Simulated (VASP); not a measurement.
# SiO2 (Stishovite) (P1) in VASP: single point with PBE

Aim: the single point of SiO2 (Stishovite) with PBE.

All numbers are computed with VASP 6.6.1; they aren't measurements. Logs are shortened: lines on timing, memory, paths and dates and some standing lists are left out, and cuts for length are marked.

### 1 The cell of the first run

The typed cell holds 24 atoms: a = 4.185 Å, b = 8.370 Å, c = 5.338 Å, α = 90.00°, β = 90.00°, γ = 90.00°.

### 2 Single point, PBE

Contents of INCAR:

```
PREC = Accurate
ENCUT = 520
EDIFF = 1E-6
ISMEAR = -1
SIGMA = 0.112
LREAL = Auto
LASPH = T
NELM = 100
ALGO = Normal
ISIF = 2
LWAVE = F
LCHARG = F
GGA = PE
NBANDS = 82
```

Contents of KPOINTS:

```
regular mesh
0
Gamma
  4 2 2
```

Contents of POSCAR:

```
SiO2
1.0
    4.1851894793      0.0000000000      0.0000000000
    0.0000000000      8.3703789585      0.0000000000
    0.0000000000      0.0000000000      5.3376791313
Si O
8 16
Direct
   -0.0151833030     -0.0046098271      0.0298367504
    0.4942727230      0.2548528580      0.2549512563
    0.0245166917      0.0119446205      0.5162815022
    0.5305559070      0.2512931625      0.7493496521
    0.0165416644      0.4984861523     -0.0038095209
    0.5075435677      0.7410714653      0.2314438485
   -0.0000747875      0.4939465728      0.4955949833
    0.4783405889      0.7495849389      0.7291774017
    0.3042476347      0.1610772949      0.0089535168
    0.2175387768      0.4068619852      0.2523165906
    0.7110956421      0.3547514413      0.0065639015
    0.8077784809      0.0961952863      0.2553707270
    0.3324356058      0.1595053231      0.5173795449
    0.1957079850      0.4029373122      0.7396422495
    0.7010884488      0.3408622255      0.5048711123
    0.8153941457      0.1076706329      0.7549867463
    0.3034667860      0.6475387825     -0.0106047963
    0.1580086166      0.8907589533      0.2593621621
    0.6849035185      0.8390169710     -0.0098301151
    0.8028984151      0.5924681576      0.2404089808
    0.3022278934      0.6516712119      0.4866939237
    0.1618827543      0.9053176729      0.7569332852
    0.6461559299      0.8491665712      0.4858411186
    0.7910731441      0.6002214505      0.7461505089
```

Potentials or basis: VASP PAW PBE potentials, release 64 (Si, O).

The run is started by

```bash
cat potpaw_PBE.64/Si/POTCAR potpaw_PBE.64/O/POTCAR > POTCAR
mpirun -np 1 vasp_std > vasp.out
```

OUTCAR:

```text
PREC = Accurate
   ENCUT = 520
   EDIFF = 1E-6
   ISMEAR = -1
   LREAL = Auto
   LASPH = T
   NELM = 100
   ISIF = 2
   GGA = PE

 ion  position               nearest neighbor table
   1  0.985  0.995  0.030-  12 1.65  18 1.67  22 1.80  19 1.83  16 1.88   9 1.93   3 2.61   3 2.75
                             6 3.11
   2  0.494  0.255  0.255-  10 1.72   9 1.72  15 1.75  13 1.75  11 1.81  12 1.87   4 2.64   4 2.70

   3  0.025  0.012  0.516-  22 1.67  16 1.74  13 1.79  18 1.79  12 1.81  23 2.10   1 2.61   1 2.75
                             8 3.12   4 3.14
   4  0.531  0.251  0.749-  15 1.67  13 1.68  16 1.69  11 1.79   9 1.84  14 1.89   2 2.64   2 2.70
                             7 3.13   3 3.14
   5  0.017  0.498  0.996-  17 1.73  14 1.75  11 1.76  20 1.77  10 1.78  24 1.84   7 2.67   7 2.67

   6  0.508  0.741  0.231-  19 1.70  23 1.73  17 1.74  20 1.75  21 1.78  18 1.93   8 2.66   8 2.68
                             1 3.11
   7  1.000  0.494  0.496-  14 1.72  10 1.75  15 1.79  20 1.79  24 1.83  21 1.83   5 2.67   5 2.67
                             4 3.13
   8  0.478  0.750  0.729-  23 1.70  21 1.70  17 1.79  19 1.80  24 1.81  22 1.86   6 2.66   6 2.68
                             3 3.12
   9  0.304  0.161  0.009-   2 1.72   4 1.84   1 1.93
  10  0.218  0.407  0.252-   2 1.72   7 1.75   5 1.78
  11  0.711  0.355  0.007-   5 1.76   4 1.79   2 1.81
  12  0.808  0.096  0.255-   1 1.65   3 1.81   2 1.87
  13  0.332  0.160  0.517-   4 1.68   2 1.75   3 1.79
  14  0.196  0.403  0.740-   7 1.72   5 1.75   4 1.89
[... 8 lines left out ...]
  23  0.646  0.849  0.486-   8 1.70   6 1.73   3 2.10
  24  0.791  0.600  0.746-   8 1.81   7 1.83   5 1.84

  LATTYP: Found a simple orthorhombic cell.
 ALAT       =     4.1851894793
 B/A-ratio  =     1.2753733511
 C/A-ratio  =     2.0000000000

  Lattice vectors:

 A1 = (  -4.1851894793,   0.0000000000,   0.0000000000)
 A2 = (   0.0000000000,   0.0000000000,   5.3376791313)
 A3 = (   0.0000000000,   8.3703789585,   0.0000000000)

Analysis of symmetry for initial positions (statically):
=====================================================================
 Subroutine PRICEL returns:
 Original cell was already a primitive cell.

 Routine SETGRP: Setting up the symmetry group for a
 simple orthorhombic supercell.

 Subroutine GETGRP returns: Found  1 space group operations
 (whereof  1 operations were pure point group operations)
 out of a pool of  8 trial point group operations.

The static configuration has the point symmetry C_1 .

Analysis of symmetry for dynamics (positions and initial velocities):
=====================================================================
 Subroutine PRICEL returns:
 Original cell was already a primitive cell.

 Routine SETGRP: Setting up the symmetry group for a
 simple orthorhombic supercell.

 Subroutine GETGRP returns: Found  1 space group operations
 (whereof  1 operations were pure point group operations)
 out of a pool of  8 trial point group operations.

The dynamic configuration has the point symmetry C_1 .

 Subroutine INISYM returns: Found  1 space group operations
 (whereof  1 operations are pure point group operations),
 and found     1 'primitive' translations

----------------------------------------------------------------------------------------

                                     Primitive cell

  volume of cell :     186.9876

  direct lattice vectors                    reciprocal lattice vectors
     4.185189479  0.000000000  0.000000000     0.238937808  0.000000000  0.000000000
     0.000000000  8.370378958  0.000000000     0.000000000  0.119468904  0.000000000
     0.000000000  0.000000000  5.337679131     0.000000000  0.000000000  0.187347342

  length of vectors
     4.185189479  8.370378958  5.337679131     0.238937808  0.119468904  0.187347342

  position of ions in fractional coordinates (direct lattice)
     0.984816697  0.995390173  0.029836750
     0.494272723  0.254852858  0.254951256
     0.024516692  0.011944621  0.516281502
     0.530555907  0.251293162  0.749349652
     0.016541664  0.498486152  0.996190479
     0.507543568  0.741071465  0.231443848
[... 16 lines left out ...]
     0.646155930  0.849166571  0.485841119
     0.791073144  0.600221451  0.746150509

  ion indices of the primitive-cell ions
   primitive index   ion index
                 1           1
                 2           2
                 3           3
                 4           4
                 5           5
                 6           6
[... 16 lines left out ...]
                23          23
                24          24

----------------------------------------------------------------------------------------

 KPOINTS: regular mesh

Automatic generation of k-mesh.
 Grid dimensions read from file:
 generate k-points for:    4    2    2

 Generating k-lattice:

  Cartesian coordinates                     Fractional coordinates (reciprocal lattice)
     0.059734452  0.000000000  0.000000000     0.250000000  0.000000000  0.000000000
     0.000000000  0.059734452  0.000000000     0.000000000  0.500000000  0.000000000
     0.000000000  0.000000000  0.093673671     0.000000000  0.000000000  0.500000000

  Length of vectors
     0.059734452  0.059734452  0.093673671

  Shift w.r.t. Gamma in fractional coordinates (k-lattice)
     0.000000000  0.000000000  0.000000000

 Subroutine IBZKPT returns following result:
 ===========================================

 Found     12 irreducible k-points:

 Following reciprocal coordinates:
            Coordinates               Weight
  0.000000  0.000000  0.000000      1.000000
  0.250000  0.000000  0.000000      2.000000
  0.500000  0.000000  0.000000      1.000000
  0.000000  0.500000  0.000000      1.000000
  0.250000  0.500000  0.000000      2.000000
  0.500000  0.500000  0.000000      1.000000
  0.000000  0.000000  0.500000      1.000000
  0.250000  0.000000  0.500000      2.000000
  0.500000  0.000000  0.500000      1.000000
  0.000000  0.500000  0.500000      1.000000
  0.250000  0.500000  0.500000      2.000000
  0.500000  0.500000  0.500000      1.000000
   k-points           NKPTS =     12   k-points in BZ     NKDIM =     12   number of bands    NBANDS=     82
   number of dos      NEDOS =    301   number of ions     NIONS =     24
   total plane-waves  NPLWV =  81920
   dimension x,y,z NGX =    32 NGY =   64 NGZ =   40
   dimension x,y,z NGXF=    64 NGYF=  128 NGZF=   80
   ions per type =               8  16
   NGX,Y,Z   is equivalent  to a cutoff of  12.71, 12.71, 12.46 a.u.
   NGXF,Y,Z  is equivalent  to a cutoff of  25.42, 25.42, 24.92 a.u.
 SYSTEM =  unknown system
   PREC   = accura    normal or accurate (medium, high low for compatibility)
   ISTART =      0    job   : 0-new  1-cont  2-samecut
   ICHARG =      2    charge: 1-file 2-atom 10-const
   ISPIN  =      1    spin polarized calculation?
   LNONCOLLINEAR =      F non collinear calculations
   LSORBIT =      F    spin-orbit coupling
   LASPH  =      T    aspherical Exc in radial PAW
   ENCUT  =  520.0 eV  38.22 Ry    6.18 a.u.   7.78 15.56  9.92*2*pi/ulx,y,z
   NELM   =    100;   NELMIN=  2; NELMDL= -5     # of ELM steps
   EDIFF  = 0.1E-05   stopping-criterion for ELM
   LREAL  =      T    real-space projection
   EDIFFG = 0.1E-04   stopping-criterion for IOM
   NSW    =      0    number of steps for IOM
   IBRION =     -1    ionic relax: 0-MD 1-quasi-New 2-CG
   NFREE  =      0    steps in history (QN), initial steepest desc. (CG)
   ISIF   =      2    stress and relaxation
   ISYM   =      2    0-nonsym 1-usesym 2-fastsym
   POTIM  = 0.5000    time-step for ionic-motion
   TEBEG  =    0.0;   TEEND  =   0.0 temperature during run
   PSTRESS=    0.0 pullay stress
   NELECT =     128.0000    total number of electrons
   NUPDOWN=      -1.0000    fix difference up-down
   EMIN   =  10.00;   EMAX   =-10.00  energy-range for DOS
   EFERMI =   0.00;   METHOD = LEGACY
   ISMEAR =    -1;   SIGMA  =   0.11  broadening in eV -4-tet -1-fermi 0-gaus
   EFERMI_NEDOS =   21; number of points for ismear=-14 and -15
   IALGO  =     38    algorithm
   IMIX   =      4    mixing-type and parameters
     AMIX     =   0.40;   BMIX     =  1.00
     AMIX_MAG =   1.60;   BMIX_MAG =  1.00
  volume/ion in A,a.u.               =       7.79        52.58
  Fermi-wavevector in a.u.,A,eV,Ry     =   1.442804  2.726504 28.323011  2.081683
  Thomas-Fermi vector in A             =   2.561283
   LORBIT       =      0    0 simple, 1 ext, 2 COOP (PROOUT), +10 PAW based schemes
   GGA     = PE    functional components
   LHFCALC =     F    Hartree Fock is set to
   AEXX    =    0.0000 exact exchange contribution
   IVDW    =     0    specifies the selected vdW correction
   LEPSILON=     F    determine dielectric tensor
   LRPA    =     F    only Hartree local field effects (RPA)
 non-spin polarized calculation
  energy-cutoff  :      520.00
  volume of cell :      186.99
 maximum number of plane-waves:      5056
 NGX is ok and might be reduce to    32
   NGX = 15   NGY = 31   NGZ = 19

 number of electron     128.0000000 magnetization

 Free energy of the ion-electron system (eV)
  ---------------------------------------------------
  ext. energy  EPLUGINS =         0.00000000
  ---------------------------------------------------
  free energy    TOTEN  =      -182.90363779 eV

  energy without entropy =     -182.90363779  energy(sigma->0) =     -182.90363779

 E-fermi :  10.7392     XC(G=0): -12.2409

 val. band max:        8.2612696822   @ k =   0.0000   0.0000   0.0000
 cond. band min:      13.5608597835   @ k =   0.0000   0.0000   0.0000
 fundamental gap:      5.2995901013
 Fermi energy:        10.7391768486

 k-point     1 :       0.0000    0.0000    0.0000
  band No.  band energies     occupation
      1     -14.5409      2.00000
      2     -13.3459      2.00000
      3     -13.1866      2.00000
      4     -11.9866      2.00000
      5     -11.7776      2.00000
      6     -11.4956      2.00000
[... 68 lines left out ...]
     75      17.3616      0.00000
     76      17.3924      0.00000
[... 867 lines left out ...]
     75      19.1515      0.00000
     76      19.1914      0.00000
 [bands above 76 left out]

------------------------ aborting loop because EDIFF is reached ----------------------------------------

  FORCE on cell =-STRESS in cart. coord.  units (eV):
  Direction    XX          YY          ZZ          XY          YZ          ZX
  --------------------------------------------------------------------------------------
  -------------------------------------------------------------------------------------
  Total       17.7339159     18.5496635     16.3758303      1.4046885     -0.1840075      0.4681707
  in kB      151.9506345    158.9402569    140.3140637     12.0358812     -1.5766428      4.0114567
  external PRESSURE =     150.4016517 kB  Pullay stress =       0.0000000 kB

 VOLUME and BASIS-vectors are now :
 -----------------------------------------------------------------------------
  energy-cutoff  :      520.00
  volume of cell :      186.99
      direct lattice vectors                 reciprocal lattice vectors
     4.185189479  0.000000000  0.000000000     0.238937808  0.000000000  0.000000000
     0.000000000  8.370378958  0.000000000     0.000000000  0.119468904  0.000000000
     0.000000000  0.000000000  5.337679131     0.000000000  0.000000000  0.187347342

 POSITION                                       TOTAL-FORCE (eV/Angst)
 -----------------------------------------------------------------------------------
      4.12164      8.33179      0.15926         0.317520     -0.153683     -3.860347
      2.06863      2.13322      1.36085         1.216338     -0.304980     -1.046952
      0.10261      0.09998      2.75575        -1.522106     -0.699422     -1.113095
      2.22048      2.10342      3.99979        -1.387972      0.712565      3.196436
      0.06923      4.17252      5.31735        -1.338942      0.681541     -0.897839
      2.12417      6.20305      1.23537        -0.738748      0.232785      1.754500
[... 16 lines left out ...]
      2.70428      7.10785      2.59326         2.094400      1.243164      0.677732
      3.31079      5.02408      3.98271         1.486883     -1.220743     -0.807650
 -----------------------------------------------------------------------------------
    total drift:                                0.015828     -0.002122      0.016452

  FREE ENERGIE OF THE ION-ELECTRON SYSTEM (eV)
  ---------------------------------------------------
  free  energy   TOTEN  =      -182.9036377886 eV

  energy  without entropy=     -182.9036377885  energy(sigma->0) =     -182.90363779
```

Wall time 2.3 min (1 thread of Intel Xeon Platinum 8488C (Sapphire Rapids), shared host); peak memory 0.32 GiB.

What came out:

| Item | Value |
| --- | --- |
| Free energy | -182.9036 eV |
| Pressure | 15.0 GPa |
| Largest force | 4.054 eV/Å |
| Band gap on the k mesh | 5.30 eV, direct |

Forces on the atoms (eV/Å):
```
Si   0.318 -0.154 -3.860
Si   1.216 -0.305 -1.047
Si  -1.522 -0.699 -1.113
Si  -1.388  0.713  3.196
Si  -1.339  0.682 -0.898
Si  -0.739  0.233  1.754
Si  -0.516  2.084  0.633
Si   0.884 -0.149  0.905
O    0.535 -0.789 -0.073
O   -1.172 -0.001 -0.129
O   -0.944 -1.478 -0.412
O   -0.617  1.394  1.391
O   -2.643 -2.311 -2.027
O    0.551 -0.158  1.013
O    1.623  2.023 -1.550
O    0.433 -1.342  0.848
O   -0.255  0.540 -0.099
O    1.306  0.828  0.019
O   -0.325  1.635  0.015
O    0.697 -0.270  0.787
O   -1.390 -1.386  0.090
O    1.706 -1.112  0.687
O    2.094  1.243  0.678
O    1.487 -1.221 -0.808
```

Levels at points of the mesh, in eV from the valence-band top:
```csv
k point,band 60,band 61,band 62,band 63,band 64,band 65,band 66,band 67,band 68,band 69
"(0.00, 0.00, 0.00)",-1.26,-1.14,-0.84,-0.69,0.00,5.30,6.37,7.41,7.44,8.02
"(0.50, 0.00, 0.00)",-1.70,-1.45,-1.40,-1.18,-0.91,6.53,6.79,7.12,7.33,7.56
"(0.00, 0.50, 0.00)",-1.81,-1.22,-0.85,-0.58,-0.25,5.90,6.35,6.85,7.21,8.07
"(0.50, 0.50, 0.00)",-1.69,-1.53,-1.43,-1.29,-1.03,6.51,6.98,7.27,7.41,7.53
"(0.00, 0.00, 0.50)",-1.32,-1.29,-1.21,-0.80,-0.56,7.15,7.28,8.34,8.61,8.74
"(0.50, 0.00, 0.50)",-1.60,-1.50,-1.38,-1.33,-1.01,7.33,7.58,8.03,8.25,8.56
"(0.00, 0.50, 0.50)",-1.29,-1.16,-0.95,-0.83,-0.49,7.28,7.46,7.71,7.92,9.06
"(0.50, 0.50, 0.50)",-1.57,-1.39,-1.33,-1.25,-0.93,7.41,7.64,8.03,8.34,8.37
```

Caveat: the k points lie up to 0.59 Å⁻¹ apart; forces of over 1 eV/Å act on the atoms, so gaps and moduli don't describe the material at rest.
